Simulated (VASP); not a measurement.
SiC, 4 atoms in the cell. The structure is hexagonal, space group P6_3mc (No. 186). Conventional cell: a = 3.092 Å, b = 3.092 Å, c = 5.074 Å, α = 90.00°, β = 90.00°, γ = 120.00°. Within 2.5 Å of Si (site symmetry 3m) lie 4 C at 1.89 to 1.91 Å. Within 2.5 Å of C (site symmetry 3m) lie 4 Si at 1.89 to 1.91 Å. 

- Program: VASP 6.6.1
- Task: single point
- Functional: PBE
- Potentials or basis: VASP PAW PBE potentials, release 64 (Si, C)
- Cutoff: 600 eV
- k mesh: 12 × 12 × 6
- Occupations: gaussian, width 0.02 eV
- Spin: no spin polarisation
- Dipole correction: no
- Further INCAR settings: ALGO = Normal; EDIFF = 1e-06; NBANDS = 16

Potentials or basis: VASP PAW PBE potentials, release 64 (Si, C).

Command:

```sh
$ cat potpaw_PBE.64/Si/POTCAR potpaw_PBE.64/C/POTCAR > POTCAR
$ mpirun -np 1 vasp_std > vasp.out
```

Hardware: 1 thread of Intel(R) Xeon(R) Processor (Emerald Rapids), with other jobs on the host.

Task: How long does it take, and how much memory?

Result: It took 39 s on 1 thread of Intel(R) Xeon(R) Processor (Emerald Rapids) (shared host), peak memory 0.2 GiB. Counts: scf iterations 13, k points 76.
